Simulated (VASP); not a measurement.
A run of VASP 6.6.1:

Contents of INCAR:

```
PREC = Accurate
ENCUT = 520
EDIFF = 1E-7
ISMEAR = 0
SIGMA = 0.1
LREAL = F
LASPH = T
NELM = 150
ALGO = Normal
ISIF = 2
LWAVE = F
LCHARG = F
ISPIN = 2
MAGMOM = 0 0 0 0 0 1
LORBIT = 11
GGA = PE
NBANDS = 25
```

File KPOINTS:

```
regular mesh
0
Gamma
  6 6 4
```

Contents of POSCAR:

```
Si5C
1.0
    4.5735619000      0.0000000000      0.0000000000
   -2.2867809500      3.9608207900      0.0000000000
    0.0000000000      0.0000000000      4.9016828800
Si C
5 1
Direct
    0.6666666700      0.0000000000      0.0000000000
    0.3333333300      0.3333333300      0.0000000000
    0.0000000000      0.6666666700      0.0000000000
    0.6666666700      0.3333333300      0.5000000000
    0.3333333300      0.6666666700      0.5000000000
    0.0000000000      0.0000000000      0.5000000000
```

Potentials or basis: VASP PAW PBE potentials, release 64 (Si, C).

Launch:

```console
$ cat potpaw_PBE.64/Si/POTCAR potpaw_PBE.64/C/POTCAR > POTCAR
$ mpirun -np 1 vasp_std > vasp.out
```

Hardware: 1 thread of Intel(R) Xeon(R) 6975P-C (Granite Rapids) (shared host).

Q: How long does it take, and how much memory?

A: Run time: 41 s on 1 thread of Intel(R) Xeon(R) 6975P-C (Granite Rapids), with other jobs on the host, peak memory 0.26 GiB. Counts: scf iterations 15, k points 21.
